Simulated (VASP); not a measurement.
# HfH3F (Pm-3m) in VASP: further runs

The runs below take HfH3F through single point, with PBE.

Everything below comes from runs of VASP 6.6.1. Logs are shortened: lines on timing, memory, paths and dates and some standing lists are left out, and cuts for length are marked.

### Step 1. The cell of the first run

It takes space group Pm-3m (No. 221, cubic). Conventional cell: a = 3.509 Å, b = 3.509 Å, c = 3.509 Å, α = 90.00°, β = 90.00°, γ = 90.00°. Within 3.3 Å of Hf (site symmetry m-3m) lie 12 H at 2.48 Å and 8 F at 3.04 Å. H (site symmetry 4/mmm) has 2 F at 1.75 Å within 2.3 Å. F (site symmetry m-3m) has 6 H at 1.75 Å within 2.3 Å.

The cell was generated, and may not be a known phase.

### Step 2. Single point, PBE

INCAR

```
SYSTEM = HfH3F
PREC = Accurate
ENCUT = 600
EDIFF = 1E-6
ISMEAR = 0
SIGMA = 0.15
LREAL = .FALSE.
LASPH = .TRUE.
NELM = 120
ALGO = Normal
ISIF = 2
LWAVE = .FALSE.
LCHARG = .FALSE.
GGA = PE
NBANDS = 18
GGA_COMPAT = .FALSE.
```

KPOINTS

```
Automatic mesh
0
G
  3 3 3
  0 0 0
```

POSCAR

```
HfH3F
1.0
    3.5088564628      0.0000000000      0.0000000000
    0.0000000000      3.5088564628      0.0000000000
    0.0000000000      0.0000000000      3.5088564628
Hf H F
1 3 1
Direct
    0.5000000000      0.5000000000      0.5000000000
    0.5000000000      0.0000000000      0.0000000000
    0.0000000000      0.5000000000      0.0000000000
    0.0000000000      0.0000000000      0.5000000000
    0.0000000000      0.0000000000      0.0000000000
```

Potentials or basis: VASP PAW PBE potentials, release 64 (Hf_pv, H, F).

Command:

```bash
> cat potpaw_PBE.64/Hf_pv/POTCAR potpaw_PBE.64/H/POTCAR potpaw_PBE.64/F/POTCAR > POTCAR
> mpirun -np 1 vasp_std > vasp.out
```

OUTCAR:

```text
SYSTEM = HfH3F
   PREC = Accurate
   ENCUT = 600
   EDIFF = 1E-6
   ISMEAR = 0
   LREAL = .FALSE.
   LASPH = .TRUE.
   NELM = 120
   ISIF = 2
   GGA = PE

 ion  position               nearest neighbor table
   1  0.500  0.500  0.500-
   2  0.500  0.000  0.000-
   3  0.000  0.500  0.000-
   4  0.000  0.000  0.500-
   5  0.000  0.000  0.000-

  LATTYP: Found a simple cubic cell.
 ALAT       =     3.5088564628

  Lattice vectors:

 A1 = (   3.5088564628,   0.0000000000,   0.0000000000)
 A2 = (   0.0000000000,   3.5088564628,   0.0000000000)
 A3 = (   0.0000000000,   0.0000000000,   3.5088564628)

Analysis of symmetry for initial positions (statically):
=====================================================================
 Subroutine PRICEL returns:
 Original cell was already a primitive cell.

 Routine SETGRP: Setting up the symmetry group for a
 simple cubic supercell.

 Subroutine GETGRP returns: Found 48 space group operations
 (whereof 48 operations were pure point group operations)
 out of a pool of 48 trial point group operations.

The static configuration has the point symmetry O_h .

Analysis of symmetry for dynamics (positions and initial velocities):
=====================================================================
 Subroutine PRICEL returns:
 Original cell was already a primitive cell.

 Routine SETGRP: Setting up the symmetry group for a
 simple cubic supercell.

 Subroutine GETGRP returns: Found 48 space group operations
 (whereof 48 operations were pure point group operations)
 out of a pool of 48 trial point group operations.

The dynamic configuration has the point symmetry O_h .

 Subroutine INISYM returns: Found 48 space group operations
 (whereof 48 operations are pure point group operations),
 and found     1 'primitive' translations

----------------------------------------------------------------------------------------

                                     Primitive cell

  volume of cell :      43.2013

  direct lattice vectors                    reciprocal lattice vectors
     3.508856463  0.000000000  0.000000000     0.284993134  0.000000000  0.000000000
     0.000000000  3.508856463  0.000000000     0.000000000  0.284993134  0.000000000
     0.000000000  0.000000000  3.508856463     0.000000000  0.000000000  0.284993134

  length of vectors
     3.508856463  3.508856463  3.508856463     0.284993134  0.284993134  0.284993134

  position of ions in fractional coordinates (direct lattice)
     0.500000000  0.500000000  0.500000000
     0.500000000  0.000000000  0.000000000
     0.000000000  0.500000000  0.000000000
     0.000000000  0.000000000  0.500000000
     0.000000000  0.000000000  0.000000000

  ion indices of the primitive-cell ions
   primitive index   ion index
                 1           1
                 2           2
                 3           3
                 4           4
                 5           5

----------------------------------------------------------------------------------------

 KPOINTS: Automatic mesh

Automatic generation of k-mesh.
 Grid dimensions read from file:
 generate k-points for:    3    3    3

 Generating k-lattice:

  Cartesian coordinates                     Fractional coordinates (reciprocal lattice)
     0.094997711  0.000000000  0.000000000     0.333333333  0.000000000  0.000000000
     0.000000000  0.094997711  0.000000000     0.000000000  0.333333333  0.000000000
     0.000000000  0.000000000  0.094997711     0.000000000  0.000000000  0.333333333

  Length of vectors
     0.094997711  0.094997711  0.094997711

  Shift w.r.t. Gamma in fractional coordinates (k-lattice)
     0.000000000  0.000000000  0.000000000

 Subroutine IBZKPT returns following result:
 ===========================================

 Found      4 irreducible k-points:

 Following reciprocal coordinates:
            Coordinates               Weight
  0.000000  0.000000  0.000000      1.000000
  0.333333  0.000000  0.000000      6.000000
  0.333333  0.333333  0.000000     12.000000
  0.333333  0.333333  0.333333      8.000000
   k-points           NKPTS =      4   k-points in BZ     NKDIM =      4   number of bands    NBANDS=     18
   number of dos      NEDOS =    301   number of ions     NIONS =      5
   total plane-waves  NPLWV =  21952
   dimension x,y,z NGX =    28 NGY =   28 NGZ =   28
   dimension x,y,z NGXF=    56 NGYF=   56 NGZF=   56
   ions per type =               1   3   1
   NGX,Y,Z   is equivalent  to a cutoff of  13.27, 13.27, 13.27 a.u.
   NGXF,Y,Z  is equivalent  to a cutoff of  26.53, 26.53, 26.53 a.u.
 SYSTEM =  HfH3F
   PREC   = accura    normal or accurate (medium, high low for compatibility)
   ISTART =      0    job   : 0-new  1-cont  2-samecut
   ICHARG =      2    charge: 1-file 2-atom 10-const
   ISPIN  =      1    spin polarized calculation?
   LNONCOLLINEAR =      F non collinear calculations
   LSORBIT =      F    spin-orbit coupling
   LASPH  =      T    aspherical Exc in radial PAW
   ENCUT  =  600.0 eV  44.10 Ry    6.64 a.u.   7.01  7.01  7.01*2*pi/ulx,y,z
   NELM   =    120;   NELMIN=  2; NELMDL= -5     # of ELM steps
   EDIFF  = 0.1E-05   stopping-criterion for ELM
   LREAL  =      F    real-space projection
   EDIFFG = 0.1E-04   stopping-criterion for IOM
   NSW    =      0    number of steps for IOM
   IBRION =     -1    ionic relax: 0-MD 1-quasi-New 2-CG
   NFREE  =      0    steps in history (QN), initial steepest desc. (CG)
   ISIF   =      2    stress and relaxation
   ISYM   =      2    0-nonsym 1-usesym 2-fastsym
   POTIM  = 0.5000    time-step for ionic-motion
   TEBEG  =    0.0;   TEEND  =   0.0 temperature during run
   PSTRESS=    0.0 pullay stress
   NELECT =      20.0000    total number of electrons
   NUPDOWN=      -1.0000    fix difference up-down
   EMIN   =  10.00;   EMAX   =-10.00  energy-range for DOS
   EFERMI =   0.00;   METHOD = LEGACY
   ISMEAR =     0;   SIGMA  =   0.15  broadening in eV -4-tet -1-fermi 0-gaus
   EFERMI_NEDOS =   21; number of points for ismear=-14 and -15
   IALGO  =     38    algorithm
   IMIX   =      4    mixing-type and parameters
     AMIX     =   0.40;   BMIX     =  1.00
     AMIX_MAG =   1.60;   BMIX_MAG =  1.00
  volume/ion in A,a.u.               =       8.64        58.31
  Fermi-wavevector in a.u.,A,eV,Ry     =   1.266444  2.393232 21.822108  1.603880
  Thomas-Fermi vector in A             =   2.399644
   LORBIT       =      0    0 simple, 1 ext, 2 COOP (PROOUT), +10 PAW based schemes
   GGA     = PE    functional components
   LHFCALC =     F    Hartree Fock is set to
   AEXX    =    0.0000 exact exchange contribution
   IVDW    =     0    specifies the selected vdW correction
   LEPSILON=     F    determine dielectric tensor
   LRPA    =     F    only Hartree local field effects (RPA)
 non-spin polarized calculation
 Gauss-broadening in eV      SIGMA  =   0.15
  energy-cutoff  :      600.00
  volume of cell :       43.20
 maximum number of plane-waves:      1463
   NGX = 15   NGY = 15   NGZ = 15

 number of electron      20.0000009 magnetization

 Free energy of the ion-electron system (eV)
  ---------------------------------------------------
  ext. energy  EPLUGINS =         0.00000000
  ---------------------------------------------------
  free energy    TOTEN  =       -19.41983710 eV

  energy without entropy =      -19.41653718  energy(sigma->0) =      -19.41818714

 E-fermi :   4.0242     XC(G=0): -10.7681

 val. band max:        3.7558402141   @ k =   0.3333   0.3333   0.0000
 cond. band min:       4.2740160686   @ k =   0.3333   0.3333   0.3333
 fundamental gap:      0.5181758545
 Fermi energy:         4.0241872478

 k-point     1 :       0.0000    0.0000    0.0000
  band No.  band energies     occupation
      1     -28.1903      2.00000
      2     -28.1903      2.00000
      3     -28.1903      2.00000
      4     -19.5756      2.00000
      5      -3.5099      2.00000
      6      -1.0850      2.00000
      7      -1.0850      2.00000
      8      -1.0850      2.00000
      9       0.2712      2.00000
     10       0.2712      2.00000
     11       6.4795      0.00000
     12       6.4795      0.00000
     13       6.4795      0.00000
     14       7.4107      0.00000
     15       7.4107      0.00000
     16      12.6576      0.00000
     17      12.6576      0.00000
     18      12.6576      0.00000

 k-point     2 :       0.3333    0.0000    0.0000
  band No.  band energies     occupation
      1     -28.3072      2.00000
      2     -28.1808      2.00000
      3     -28.1808      2.00000
      4     -19.4699      2.00000
      5      -4.4437      2.00000
      6      -1.1387      2.00000
      7      -1.1387      2.00000
      8      -0.8179      2.00000
      9       1.4420      2.00000
     10       2.5139      2.00000
     11       4.6578      0.00000
     12       5.7020      0.00000
     13       5.7020      0.00000
     14       6.6239      0.00000
     15       7.8381      0.00000
     16       9.6949      0.00000
     17      13.0585      0.00000
     18      13.0585      0.00000

 k-point     3 :       0.3333    0.3333    0.0000
  band No.  band energies     occupation
      1     -28.2939      2.00000
      2     -28.2895      2.00000
      3     -28.1717      2.00000
      4     -19.4069      2.00000
      5      -3.8236      2.00000
      6      -3.2319      2.00000
      7      -0.9946      2.00000
      8      -0.0967      2.00000
      9       2.1564      2.00000
     10       3.7558      1.98859
     11       4.4318      0.00012
     12       5.2862      0.00000
     13       5.5107      0.00000
     14       6.9097      0.00000
     15       7.4954      0.00000
     16       8.8488      0.00000
     17      12.7919      0.00000
     18      15.1599      0.00000

 k-point     4 :       0.3333    0.3333    0.3333
  band No.  band energies     occupation
      1     -28.2815      2.00000
      2     -28.2768      2.00000
      3     -28.2768      2.00000
      4     -19.3408      2.00000
      5      -3.5769      2.00000
      6      -3.3644      2.00000
      7      -3.3644      2.00000
      8       2.5659      2.00000
      9       3.6681      1.99921
     10       3.6681      1.99921
     11       4.2740      0.01850
     12       4.7829      0.00000
     13       4.7829      0.00000
     14       8.7742      0.00000
     15       8.7742      0.00000
     16       9.9860      0.00000
     17      10.9878      0.00000
     18      10.9878      0.00000

------------------------ aborting loop because EDIFF is reached ----------------------------------------

  FORCE on cell =-STRESS in cart. coord.  units (eV):
  Direction    XX          YY          ZZ          XY          YZ          ZX
  --------------------------------------------------------------------------------------
  -------------------------------------------------------------------------------------
  Total       -0.2155077     -0.2155077     -0.2155077     -0.0000000     -0.0000000     -0.0000000
  in kB       -7.9923864     -7.9923864     -7.9923864     -0.0000000     -0.0000000     -0.0000000
  external PRESSURE =      -7.9923864 kB  Pullay stress =       0.0000000 kB

 VOLUME and BASIS-vectors are now :
 -----------------------------------------------------------------------------
  energy-cutoff  :      600.00
  volume of cell :       43.20
      direct lattice vectors                 reciprocal lattice vectors
     3.508856463  0.000000000  0.000000000     0.284993134  0.000000000  0.000000000
     0.000000000  3.508856463  0.000000000     0.000000000  0.284993134  0.000000000
     0.000000000  0.000000000  3.508856463     0.000000000  0.000000000  0.284993134

 POSITION                                       TOTAL-FORCE (eV/Angst)
 -----------------------------------------------------------------------------------
      1.75443      1.75443      1.75443         0.000000      0.000000      0.000000
      1.75443      0.00000      0.00000         0.000000      0.000000      0.000000
      0.00000      1.75443      0.00000         0.000000      0.000000      0.000000
      0.00000      0.00000      1.75443         0.000000      0.000000      0.000000
      0.00000      0.00000      0.00000         0.000000      0.000000      0.000000
 -----------------------------------------------------------------------------------
    total drift:                               -0.000000      0.000000      0.000000

  FREE ENERGIE OF THE ION-ELECTRON SYSTEM (eV)
  ---------------------------------------------------
  free  energy   TOTEN  =       -19.4198371049 eV

  energy  without entropy=      -19.4165371785  energy(sigma->0) =      -19.41818714
```

It took 8.7 s on 1 thread of Intel Xeon 8481C, shared host; peak memory 0.15 GiB.

Results:

| Quantity | Value |
| --- | --- |
| Free energy | -19.4198 eV |
| Pressure | -0.8 GPa |
| Band gap on the k mesh | 0.52 eV (least direct gap 0.61 eV) |

Caveat: the k points lie up to 0.60 Å⁻¹ apart; semilocal functionals underestimate gaps, and a narrow one can read as zero; spin-orbit coupling is left out, which moves the levels of the heavy elements; an odd mesh through Γ misses points on the zone boundary, where band edges can lie.

### Step 3. Single point, PBE

This run uses another cell than the first one, of 8.66 Å³/atom.

INCAR

```
SYSTEM = HfH3F
  PREC = Accurate
  ENCUT = 600
  EDIFF = 1E-6
  ISMEAR = 0
  SIGMA = 0.15
  LREAL = .FALSE.
  LASPH = .TRUE.
  NELM = 120
  ALGO = Normal
  ISIF = 2
  LWAVE = .FALSE.
  LCHARG = .FALSE.
  GGA = PE
  NBANDS = 18
  GGA_COMPAT = .FALSE.
```

KPOINTS is that of step 2.

POSCAR

```
HfH3F
1.0
    3.5113922436      0.0000000000      0.0000000000
    0.0000000000      3.5113922436      0.0000000000
    0.0000000000      0.0000000000      3.5113922436
Hf H F
1 3 1
Direct
    0.0000000000      0.0000000000      0.0000000000
    0.5000000000      0.5000000000      0.0000000000
    0.0000000000      0.5000000000      0.5000000000
    0.5000000000      0.0000000000      0.5000000000
    0.5000000000      0.5000000000      0.5000000000
```

Potentials or basis: VASP PAW PBE potentials, release 64 (Hf_pv, H, F).

Command:

```bash
> cat potpaw_PBE.64/Hf_pv/POTCAR potpaw_PBE.64/H/POTCAR potpaw_PBE.64/F/POTCAR > POTCAR
> mpirun -np 1 vasp_std > vasp.out
```

Run time: 12 s. Hardware: 1 thread of Intel Xeon 8481C, shared host; peak memory 0.15 GiB.

The run converged. Its results:

* Free energy: -19.4193 eV
* Pressure: -1.0 GPa
* Band gap on the k mesh: 0.52 eV (least direct gap 0.60 eV)

Levels at points of the mesh, in eV from the valence-band top:
| k point | band 8 | band 9 | band 10 | band 11 | band 12 | band 13 |
| --- | --- | --- | --- | --- | --- | --- |
| (0.00, 0.00, 0.00) | -4.83 | -3.47 | -3.47 | 2.72 | 2.72 | 2.72 |

Caveat: the k points lie up to 0.60 Å⁻¹ apart; semilocal functionals underestimate gaps, and a narrow one can read as zero; spin-orbit coupling is left out, which moves the levels of the heavy elements; an odd mesh through Γ misses points on the zone boundary, where band edges can lie.
